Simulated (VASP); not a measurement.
# Ba (I4/mmm) in VASP: notebook

The runs below take Ba through electric field gradients, with PBEsol.

All numbers are computed with VASP 6.6.1; they aren't measurements. Logs are shortened: lines on timing, memory, paths and dates and some standing lists are left out, and cuts for length are marked.

## (1) The cell of the first run

The structure is tetragonal, space group I4/mmm (No. 139). Conventional cell: a = 5.000 Å, b = 5.000 Å, c = 5.100 Å, α = 90.00°, β = 90.00°, γ = 90.00°. Within 5.7 Å of Ba (site symmetry 4/mmm) lie 14 Ba at 4.36 to 5.10 Å.

## (2) Electric field gradients, PBEsol (zz strain of +2 %)

Input file INCAR:

```
SYSTEM = Ba
PREC = Accurate
ENCUT = 400
EDIFF = 1E-8
ISMEAR = -1
SIGMA = 0.05
LREAL = .FALSE.
LASPH = .TRUE.
NELM = 120
ALGO = Normal
ISIF = 2
LWAVE = .FALSE.
LCHARG = .FALSE.
GGA = PS
LEFG = .TRUE.
NBANDS = 11
GGA_COMPAT = .FALSE.
```

Input file KPOINTS:

```
Automatic mesh
0
G
  10 10 10
  0 0 0
```

Input file POSCAR:

```
Ba
1.0
   -2.5000000000      2.5000000000      2.5500000000
    2.5000000000     -2.5000000000      2.5500000000
    2.5000000000      2.5000000000     -2.5500000000
Ba
1
Direct
    0.0000000000      0.0000000000      0.0000000000
```

Potentials or basis: VASP PAW PBE potentials, release 64 (Ba_sv).

On the command line:

```bash
> cat potpaw_PBE.64/Ba_sv/POTCAR > POTCAR
> mpirun -np 1 vasp_std > vasp.out
```

OUTCAR:

```text
SYSTEM = Ba
   PREC = Accurate
   ENCUT = 400
   EDIFF = 1E-8
   ISMEAR = -1
   LREAL = .FALSE.
   LASPH = .TRUE.
   NELM = 120
   ISIF = 2
   GGA = PS

 ion  position               nearest neighbor table
   1  0.000  0.000  0.000-

  LATTYP: Found a body centered tetragonal cell.
 ALAT       =     5.0000000000
 C/A-ratio  =     1.0200000000

  Lattice vectors:

 A1 = (  -2.5000000000,   2.5000000000,   2.5500000000)
 A2 = (   2.5000000000,  -2.5000000000,   2.5500000000)
 A3 = (   2.5000000000,   2.5000000000,  -2.5500000000)

Analysis of symmetry for initial positions (statically):
=====================================================================
 Subroutine PRICEL returns:
 Original cell was already a primitive cell.

 Routine SETGRP: Setting up the symmetry group for a
 body centered tetragonal supercell.

 Subroutine GETGRP returns: Found 16 space group operations
 (whereof 16 operations were pure point group operations)
 out of a pool of 16 trial point group operations.

The static configuration has the point symmetry D_4h.

Analysis of symmetry for dynamics (positions and initial velocities):
=====================================================================
 Subroutine PRICEL returns:
 Original cell was already a primitive cell.

 Routine SETGRP: Setting up the symmetry group for a
 body centered tetragonal supercell.

 Subroutine GETGRP returns: Found 16 space group operations
 (whereof 16 operations were pure point group operations)
 out of a pool of 16 trial point group operations.

The dynamic configuration has the point symmetry D_4h.

 Subroutine INISYM returns: Found 16 space group operations
 (whereof 16 operations are pure point group operations),
 and found     1 'primitive' translations

----------------------------------------------------------------------------------------

                                     Primitive cell

  volume of cell :      63.7500

  direct lattice vectors                    reciprocal lattice vectors
    -2.500000000  2.500000000  2.550000000     0.000000000  0.200000000  0.196078431
     2.500000000 -2.500000000  2.550000000     0.200000000  0.000000000  0.196078431
     2.500000000  2.500000000 -2.550000000     0.200000000  0.200000000  0.000000000

  length of vectors
     4.359185704  4.359185704  4.359185704     0.280083472  0.280083472  0.282842712

  position of ions in fractional coordinates (direct lattice)
     0.000000000  0.000000000  0.000000000

  ion indices of the primitive-cell ions
   primitive index   ion index
                 1           1

----------------------------------------------------------------------------------------

 KPOINTS: Automatic mesh

Automatic generation of k-mesh.
 Grid dimensions read from file:
 generate k-points for:   10   10   10

 Generating k-lattice:

  Cartesian coordinates                     Fractional coordinates (reciprocal lattice)
     0.000000000  0.020000000  0.019607843     0.100000000 -0.000000000  0.000000000
     0.020000000  0.000000000  0.019607843    -0.000000000  0.100000000  0.000000000
     0.020000000  0.020000000  0.000000000     0.000000000  0.000000000  0.100000000

  Length of vectors
     0.028008347  0.028008347  0.028284271

  Shift w.r.t. Gamma in fractional coordinates (k-lattice)
     0.000000000  0.000000000  0.000000000

 Subroutine IBZKPT returns following result:
 ===========================================

 Found    102 irreducible k-points:

 Following reciprocal coordinates:
            Coordinates               Weight
  0.000000  0.000000  0.000000      1.000000
  0.100000  0.000000 -0.000000      8.000000
  0.200000  0.000000 -0.000000      8.000000
  0.300000  0.000000 -0.000000      8.000000
  0.400000  0.000000 -0.000000      8.000000
  0.500000  0.000000 -0.000000      4.000000
[... 16 lines left out ...]
  0.300000  0.300000 -0.000000      8.000000
  0.400000  0.300000 -0.000000     16.000000
 [... further k-points ...]
   k-points           NKPTS =    102   k-points in BZ     NKDIM =    102   number of bands    NBANDS=     11
   number of dos      NEDOS =    301   number of ions     NIONS =      1
   total plane-waves  NPLWV =  21952
   dimension x,y,z NGX =    28 NGY =   28 NGZ =   28
   dimension x,y,z NGXF=    56 NGYF=   56 NGZF=   56
   ions per type =               1
   NGX,Y,Z   is equivalent  to a cutoff of  10.68, 10.68, 10.68 a.u.
   NGXF,Y,Z  is equivalent  to a cutoff of  21.36, 21.36, 21.36 a.u.
 SYSTEM =  Ba
   PREC   = accura    normal or accurate (medium, high low for compatibility)
   ISTART =      0    job   : 0-new  1-cont  2-samecut
   ICHARG =      2    charge: 1-file 2-atom 10-const
   ISPIN  =      1    spin polarized calculation?
   LNONCOLLINEAR =      F non collinear calculations
   LSORBIT =      F    spin-orbit coupling
   LASPH  =      T    aspherical Exc in radial PAW
   ENCUT  =  400.0 eV  29.40 Ry    5.42 a.u.   7.11  7.11  7.11*2*pi/ulx,y,z
   NELM   =    120;   NELMIN=  2; NELMDL= -5     # of ELM steps
   EDIFF  = 0.1E-07   stopping-criterion for ELM
   LREAL  =      F    real-space projection
   EDIFFG = 0.1E-06   stopping-criterion for IOM
   NSW    =      0    number of steps for IOM
   IBRION =     -1    ionic relax: 0-MD 1-quasi-New 2-CG
   NFREE  =      0    steps in history (QN), initial steepest desc. (CG)
   ISIF   =      2    stress and relaxation
   ISYM   =      2    0-nonsym 1-usesym 2-fastsym
   POTIM  = 0.5000    time-step for ionic-motion
   TEBEG  =    0.0;   TEEND  =   0.0 temperature during run
   PSTRESS=    0.0 pullay stress
   NELECT =      10.0000    total number of electrons
   NUPDOWN=      -1.0000    fix difference up-down
   EMIN   =  10.00;   EMAX   =-10.00  energy-range for DOS
   EFERMI =   0.00;   METHOD = LEGACY
   ISMEAR =    -1;   SIGMA  =   0.05  broadening in eV -4-tet -1-fermi 0-gaus
   EFERMI_NEDOS =   21; number of points for ismear=-14 and -15
   IALGO  =     38    algorithm
   IMIX   =      4    mixing-type and parameters
     AMIX     =   0.40;   BMIX     =  1.00
     AMIX_MAG =   1.60;   BMIX_MAG =  1.00
  volume/ion in A,a.u.               =      63.75       430.21
  Fermi-wavevector in a.u.,A,eV,Ry     =   0.882907  1.668452 10.606069  0.779524
  Thomas-Fermi vector in A             =   2.003601
   LORBIT       =      0    0 simple, 1 ext, 2 COOP (PROOUT), +10 PAW based schemes
   GGA     = PS    functional components
   LHFCALC =     F    Hartree Fock is set to
   AEXX    =    0.0000 exact exchange contribution
   IVDW    =     0    specifies the selected vdW correction
   LEPSILON=     F    determine dielectric tensor
   LRPA    =     F    only Hartree local field effects (RPA)
 non-spin polarized calculation
  energy-cutoff  :      400.00
  volume of cell :       63.75
 maximum number of plane-waves:      1176
   NGX = 15   NGY = 15   NGZ = 15

 number of electron      10.0000000 magnetization

 number of electron       9.9999997 magnetization

 Free energy of the ion-electron system (eV)
  ---------------------------------------------------
  ext. energy  EPLUGINS =         0.00000000
  ---------------------------------------------------
  free energy    TOTEN  =        -2.14142787 eV

  energy without entropy =       -2.13035609  energy(sigma->0) =       -2.13589198

 E-fermi :   1.4867     XC(G=0):  -7.4679

 val. band max:        1.4837810073   @ k =  -0.3000   0.4000   0.3000
 cond. band min:       1.4904616685   @ k =  -0.3000  -0.4000   0.3000
 fundamental gap:      0.0066806613
 Fermi energy:         1.4866972172

 k-point     1 :       0.0000    0.0000    0.0000
  band No.  band energies     occupation
      1     -27.3800      2.00000
      2     -12.3180      2.00000
      3     -12.3173      2.00000
      4     -12.3173      2.00000
      5      -1.2643      2.00000
      6       3.2591      0.00000
      7       3.2591      0.00000
      8       3.3757      0.00000
      9       4.6286      0.00000
     10       4.7988      0.00000
     11       8.3026      0.00000

 k-point     2 :       0.1000    0.0000   -0.0000
  band No.  band energies     occupation
      1     -27.3761      2.00000
      2     -12.3635      2.00000
      3     -12.3312      2.00000
      4     -12.3177      2.00000
      5      -1.0814      2.00000
      6       3.1655      0.00000
      7       3.1786      0.00000
      8       3.5126      0.00000
      9       4.4395      0.00000
     10       4.7529      0.00000
     11       8.5740      0.00000
[... 295 lines left out ...]
 k-point    24 :       0.4000    0.3000   -0.0000
  band No.  band energies     occupation
      1     -27.3340      2.00000
      2     -12.6677      2.00000
      3     -12.5799      2.00000
      4     -12.3737      2.00000
      5       1.4548      1.30881
      6       1.9357      0.00025
      7       2.1960      0.00000
      8       4.7731      0.00000
      9       5.1044      0.00000
     10       6.3103      0.00000
     11       7.5090      0.00000

 [... further k-points ...]

------------------------ aborting loop because EDIFF is reached ----------------------------------------

  FORCE on cell =-STRESS in cart. coord.  units (eV):
  Direction    XX          YY          ZZ          XY          YZ          ZX
  --------------------------------------------------------------------------------------
  -------------------------------------------------------------------------------------
  Total       -0.2683684     -0.2683684     -0.3004979      0.0000000     -0.0000000      0.0000000
  in kB       -6.7446867     -6.7446867     -7.5521719      0.0000000     -0.0000000      0.0000000
  external PRESSURE =      -7.0138484 kB  Pullay stress =       0.0000000 kB

 VOLUME and BASIS-vectors are now :
 -----------------------------------------------------------------------------
  energy-cutoff  :      400.00
  volume of cell :       63.75
      direct lattice vectors                 reciprocal lattice vectors
    -2.500000000  2.500000000  2.550000000     0.000000000  0.200000000  0.196078431
     2.500000000 -2.500000000  2.550000000     0.200000000  0.000000000  0.196078431
     2.500000000  2.500000000 -2.550000000     0.200000000  0.200000000  0.000000000

 POSITION                                       TOTAL-FORCE (eV/Angst)
 -----------------------------------------------------------------------------------
      0.00000      0.00000      0.00000        -0.000000     -0.000000      0.000000
 -----------------------------------------------------------------------------------
    total drift:                                0.000000     -0.000000     -0.000000

  FREE ENERGIE OF THE ION-ELECTRON SYSTEM (eV)
  ---------------------------------------------------
  free  energy   TOTEN  =        -2.1414278661 eV

  energy  without entropy=       -2.1303560928  energy(sigma->0) =       -2.13589198

 Electric field gradients (V/A^2)
---------------------------------------------------------------------
 ion       V_xx      V_yy      V_zz      V_xy      V_xz      V_yz
---------------------------------------------------------------------
   1      -0.180    -0.180     0.359    -0.000    -0.000    -0.000
---------------------------------------------------------------------

 Electric field gradients after diagonalization (V/A^2)
 (convention: |V_zz| > |V_xx| > |V_yy|)
----------------------------------------------------------------------
 ion       V_xx      V_yy      V_zz     asymmetry (V_yy - V_xx)/ V_zz
----------------------------------------------------------------------
   1      -0.180    -0.179     0.359       0.002
----------------------------------------------------------------------

           NMR quadrupolar parameters

 Cq : quadrupolar parameter    Cq=e*Q*V_zz/h
 eta: asymmetry parameters     (V_yy - V_xx)/ V_zz
 Q  : nuclear electric quadrupole moment in mb (millibarn)
----------------------------------------------------------------------
 ion       Cq(MHz)       eta       Q (mb)
----------------------------------------------------------------------
   1       0.001       0.002       1.000
----------------------------------------------------------------------
```

Run time: 65 s. Hardware: 1 thread of Intel Xeon (Emerald Rapids), shared host; peak memory 0.18 GiB.

What came out:

| Property | Result |
| --- | --- |
| Free energy | -2.1414 eV |
| Pressure | -0.7 GPa |
| Band gap on the k mesh | zero (bands 5 and 6 overlap by 0.83 eV) |
| Largest electric field gradient by atom | Ba +0.4 V/Å² |

Levels at points of the mesh, in eV from the Fermi level:
```tsv
k point	band 1	band 2	band 3	band 4	band 5	band 6	band 7	band 8	band 9	band 10
(0.00, 0.00, 0.00)	-28.87	-13.80	-13.80	-13.80	-2.75	1.77	1.77	1.89	3.14	3.31
(0.50, 0.00, 0.00)	-28.83	-14.25	-13.95	-13.81	-0.89	0.73	1.21	3.11	3.75	5.18
(0.50, 0.50, 0.00)	-28.82	-14.25	-13.95	-13.81	-0.88	0.61	1.27	3.28	3.82	5.21
(0.50, 0.50, 0.50)	-28.79	-14.13	-14.11	-14.11	-0.53	-0.49	4.14	4.36	4.36	4.68
```

Electric field gradients, principal values (V/Å²):
```csv
atom,least,middle,greatest (by size)
1 Ba,-0.179,-0.180,0.359
```

Caveat: the cell differs from its parent crystal (zz strain of +2 %); without QUAD_EFG the Cq values of the log hold for a quadrupole moment of 1 mb, not for the nuclei; the PAW data sets were made with another functional, which shifts forces and pressure a little; spin-orbit coupling is left out, which moves the levels of the heavy elements.

## (3) Electric field gradients, PBEsol (equal xx and yy strain of -1 %)

Input file INCAR:

```
PREC     = Accurate       # precision mode
ENCUT    = 400            # plane-wave cutoff, eV
EDIFF    = 1E-8           # SCF threshold, eV
ISMEAR   = -1             # smearing method
SIGMA    = 0.05           # smearing width, eV
LREAL    = F              # projectors in reciprocal space
LASPH    = T              # aspherical terms in the spheres
NELM     = 120            # most SCF steps
ALGO     = Normal         # electronic algorithm
ISIF     = 2              # what is computed and relaxed
LWAVE    = F              # write WAVECAR
LCHARG   = F              # write CHGCAR
GGA      = PS             # functional
LEFG     = T            
NBANDS   = 11             # bands
GGA_COMPAT= F
```

Input file KPOINTS:

```
regular mesh
0
Gamma
  10 10 10
```

Input file POSCAR:

```
Ba
1.0
   -2.4750000000      2.4750000000      2.5000000000
    2.4750000000     -2.4750000000      2.5000000000
    2.4750000000      2.4750000000     -2.5000000000
Ba
1
Direct
    0.0000000000      0.0000000000      0.0000000000
```

Potentials or basis: VASP PAW PBE potentials, release 64 (Ba_sv).

On the command line:

```bash
> cat potpaw_PBE.64/Ba_sv/POTCAR > POTCAR
> mpirun -np 1 vasp_std > vasp.out
```

OUTCAR:

```text
PREC = Accurate
   ENCUT = 400
   EDIFF = 1E-8
   ISMEAR = -1
   LREAL = F
   LASPH = T
   NELM = 120
   ISIF = 2
   GGA = PS

 ion  position               nearest neighbor table
   1  0.000  0.000  0.000-

  LATTYP: Found a body centered tetragonal cell.
 ALAT       =     4.9500000000
 C/A-ratio  =     1.0101010101

  Lattice vectors:

 A1 = (  -2.4750000000,   2.4750000000,   2.5000000000)
 A2 = (   2.4750000000,  -2.4750000000,   2.5000000000)
 A3 = (   2.4750000000,   2.4750000000,  -2.5000000000)

[... 541 lines left out ...]
    total drift:                                0.000000     -0.000000     -0.000000

  FREE ENERGIE OF THE ION-ELECTRON SYSTEM (eV)
  ---------------------------------------------------
  free  energy   TOTEN  =        -2.1500479635 eV

  energy  without entropy=       -2.1389165536  energy(sigma->0) =       -2.14448226

 Electric field gradients (V/A^2)
---------------------------------------------------------------------
 ion       V_xx      V_yy      V_zz      V_xy      V_xz      V_yz
---------------------------------------------------------------------
   1      -0.019    -0.019     0.037     0.000     0.000     0.000
---------------------------------------------------------------------

 Electric field gradients after diagonalization (V/A^2)
 (convention: |V_zz| > |V_xx| > |V_yy|)
----------------------------------------------------------------------
 ion       V_xx      V_yy      V_zz     asymmetry (V_yy - V_xx)/ V_zz
----------------------------------------------------------------------
   1      -0.019    -0.019     0.037       0.002
----------------------------------------------------------------------

           NMR quadrupolar parameters

 Cq : quadrupolar parameter    Cq=e*Q*V_zz/h
 eta: asymmetry parameters     (V_yy - V_xx)/ V_zz
 Q  : nuclear electric quadrupole moment in mb (millibarn)
----------------------------------------------------------------------
 ion       Cq(MHz)       eta       Q (mb)
----------------------------------------------------------------------
   1       0.000       0.002       1.000
----------------------------------------------------------------------
```

It took 43 s on 1 thread of Intel Xeon 8481C, shared host; peak memory 0.18 GiB.

What came out:

```
Free energy                             : -2.1500 eV
Pressure                                : -0.4 GPa
Band gap on the k mesh                  : zero (bands 5 and 6 overlap by 0.92 eV)
Largest electric field gradient by atom : under 0.05 V/Å² on every atom
```

Caveat: the cell differs from its parent crystal (equal xx and yy strain of -1 %); the PAW data sets were made with another functional, which shifts forces and pressure a little; spin-orbit coupling is left out, which moves the levels of the heavy elements.

The gap in the log of VASP goes by the Fermi energy; the results here count the filled bands.